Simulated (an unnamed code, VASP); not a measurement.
## One calculation of BaTiO3, two programs

```
Ba Ti O
1.0
     3.99980    0.00000    0.00000
     0.00000    3.99980    0.00000
     0.00000    0.00000    8.03600
Ba Ti O
2 2 6
Direct
  0.99933 0.00149 0.00206
  0.00067 0.99851 0.49794
  0.48935 0.49786 0.23992
  0.51065 0.50214 0.74208
  0.50279 0.50210 0.01077
  0.49721 0.49790 0.50523
  0.50567 0.00168 0.25810
  0.49433 0.99832 0.75690
  0.00777 0.49971 0.26264
  0.99223 0.50029 0.75236
```

Alike in both runs: task single point; functional PBE; k mesh 3 × 3 × 2; occupations fermi-dirac, width 0.05 eV; no spin polarisation.

|  | VASP | unnamed code |
| --- | --- | --- |
| version | VASP 6.6.1 | unnamed code |
| potentials or method | VASP PAW PBE potentials, release 64 (Ba_sv, Ti_sv, O_h) | unnamed-code PAW |
| plane-wave cutoff (eV) | 1340 | 420 |
| valence electrons in the cell | 80 | 80 |

|  | VASP | unnamed code | unnamed code less VASP |
| --- | --- | --- | --- |
| gap on the k mesh at the Fermi level (eV) | 2.15 | 2.20 | +0.050 |
| least direct gap on the mesh (eV) | 2.20 | 2.22 | +0.023 |
| pressure (GPa) | 4.8 | 3.2 | -1.61 |
| traceless stress, the component that is largest in VASP (GPa) | 0.94 | 0.92 | -0.017 |
| rms of the force components (eV/Å) | 0.327 | 0.328 | +0.0009 |

Atom by atom the forces differ by 0.014 eV/Å (rms over components).

The k mesh is coarse, so the values compare programs but aren't converged. Neither program's run includes spin-orbit coupling. Noted on the unnamed code's run: odd divisions of the mesh miss points on the zone boundary, where band edges often lie, so the gap on the mesh can be too wide.

Run times:

|  | VASP | unnamed code |
| --- | --- | --- |
| wall time | not given | 1.8 s |
| run on | 1 core | 4 threads |
| processor | Intel Xeon Platinum 8375C (Ice Lake) | Arm Neoverse V2 |
| launch command | `mpirun -np 1 vasp_std > vasp.out` | `dft run input.yaml --threads 4 --pin off --max-ram 11264MiB --backend cpu --events-out ev --progress --plain --runs-dir out` |

Each run was timed once on a host shared with other jobs, which can slow it. A time includes anything else that the run computed. The unnamed code was a development build. These times show the scale of the cost.
